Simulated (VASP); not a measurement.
Here is a VASP 6.6.1 calculation.

Contents of POSCAR:

```
Ir
1.0
    2.7292665793      0.0000000000      0.0000000000
   -1.3646332897      2.3636141914      0.0000000000
    0.0000000000      0.0000000000      4.4217407521
Ir
2
Direct
    0.6666666667      0.3333333333      0.7500000000
    0.3333333333      0.6666666667      0.2500000000
```

INCAR.step1

```
ALGO = Normal ; EDIFF = 1E-5
ENCUT = 620 ; GGA = PE
GGA_COMPAT = False ; ISMEAR = 0
LASPH = True ; LCHARG = False
LREAL = False ; LWAVE = True
NBANDS = 24 ; NELM = 120
PREC = Accurate ; SIGMA = 0.15
```

The input INCAR.step2:

```
ALGO = Normal ; EDIFF = 1E-6
ENCUT = 620 ; GGA_COMPAT = False
ISIF = 2 ; ISMEAR = 0
ISTART = 1 ; LASPH = True
LCHARG = False ; LMIXTAU = True
LREAL = False ; LWAVE = False
METAGGA = R2SCAN ; NBANDS = 24
NELM = 120 ; PREC = Accurate
SIGMA = 0.15
```

KPOINTS

```
k-points
0
Gamma
  12 12 8
```

Potentials or basis: VASP PAW PBE potentials, release 64 (Ir_sv_GW).

Run with:

```console
$ cat potpaw_PBE.64/Ir_sv_GW/POTCAR > POTCAR
$ cp INCAR.step1 INCAR
$ mpirun -np 1 vasp_std > vasp.out
$ cp INCAR.step2 INCAR
$ mpirun -np 1 vasp_std > vasp.out
```

(1) Estimate the pressure.

(2) Predict the band gap on the k mesh.

Answers

(1) -0.9 GPa.

(2) zero (bands 17 and 18 overlap by 3.43 eV).

Caveat: the PAW data sets were made with another functional, which shifts forces and pressure a little; spin-orbit coupling is left out, which moves the levels of the heavy elements.

The r2SCAN single point behind this (2 atoms in its input) needed 3.9 min (wall time) on one MPI rank of Intel Xeon Platinum 8259CL (Skylake/Cascade Lake). The host was shared with other jobs.
